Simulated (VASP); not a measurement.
Y3Mg:

```
Y Mg
1.0
     3.53643    0.00000    0.00000
    -1.76822    3.06264    0.00000
     0.00000    0.00000   11.47128
Y Mg
3 1
Cartesian
  0.0000 0.0000 5.7356
  0.0000 2.0418 2.8558
  0.0000 2.0418 8.6155
  0.0000 0.0000 0.0000
```

```yaml
Program: VASP 6.6.1
Task: relaxation of volume and atoms at fixed shape
Functional: LDA
Potentials_or_basis: VASP PAW LDA potentials, release 64 (Y_sv, Mg)
Cutoff: 600 eV
k_mesh: 6 × 6 × 2
Occupations: fermi-dirac, width 0.05 eV
Spin: no spin polarisation
```

At the start: pressure -3.6 GPa; volume 31.06 Å³/atom.

**Question.** Where does the relaxation end?

**Answer.** Over 5 steps the energy falls by 36.2 meV/atom and the volume is 28.07 Å³/atom (-9.6 %); space group P-6m2 (No. 187, to 0.1 Å) before and after.

The path:
| step | energy change (eV) | largest force (eV/Å) | pressure (GPa) | volume (Å³) |
| --- | --- | --- | --- | --- |
| 1 | 0.0000 | 0.0058 | -3.60 | 124.24 |
| 2 | -0.1422 | 0.1047 | 0.12 | 112.12 |
| 3 | -0.1423 | 0.1018 | 0.00 | 112.44 |
| 4 | -0.1432 | 0.0832 | 0.00 | 112.40 |
| 5 | -0.1448 | 0.0283 | 0.00 | 112.29 |

Final structure:
```xyz
4
Lattice="3.4191 0.0000 0.0000 -1.7096 2.9611 0.0000 0.0000 0.0000 11.0908" Properties=species:S:1:pos:R:3 pbc="T T T"
Y     0.0000    0.0000    5.5454
Y     0.0000    1.9740    2.7413
Y     0.0000    1.9740    8.3496
Mg    0.0000    0.0000    0.0000
```

Timing: the LDA cell relaxation behind this (4 atoms in its input) needed 3.8 min of wall time on one MPI rank of Intel Xeon (Emerald Rapids). Command: `mpirun -np 1 vasp_std > vasp.out`. The host was shared, so the time is rough.
